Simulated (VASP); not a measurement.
AcP, 4 atoms in the cell. It takes space group P6_3/mmc (No. 194, hexagonal). Conventional cell: a = 4.274 Å, b = 4.274 Å, c = 7.463 Å, α = 90.00°, β = 90.00°, γ = 120.00°. Within 4.1 Å of Ac (site symmetry -6m2) lie 6 P at 3.09 Å. Within 4.1 Å of P (site symmetry -3m) lie 6 Ac at 3.09 Å and 2 P at 3.73 Å. 

| Item | Value |
| --- | --- |
| Program | VASP 6.6.1 |
| Task | single point |
| Functional | PBEsol |
| Potentials or basis | VASP PAW PBE potentials, release 64 (Ac, P) |
| Cutoff | 520 eV |
| k mesh | 8 × 8 × 4 |
| Occupations | gaussian, width 0.05 eV |
| Spin | no spin polarisation |
| Dipole correction | no |
| Further INCAR settings | ALGO = Normal; EDIFF = 1e-06; NBANDS = 24 |

Potentials or basis: VASP PAW PBE potentials, release 64 (Ac, P).

Command:

```console
$ cat potpaw_PBE.64/Ac/POTCAR potpaw_PBE.64/P/POTCAR > POTCAR
$ mpirun -np 1 vasp_std > vasp.out
```

Hardware: 1 thread of Intel(R) Xeon(R) Platinum 8259CL CPU @ 2.50GHz (Skylake/Cascade Lake), with other jobs on the host.

**Question.** How long does it take, and how much memory?

**Answer.** Run time: 76 s on 1 thread of Intel(R) Xeon(R) Platinum 8259CL CPU @ 2.50GHz (Skylake/Cascade Lake) (shared host), peak memory 0.28 GiB. Counts: scf iterations 15, k points 30.
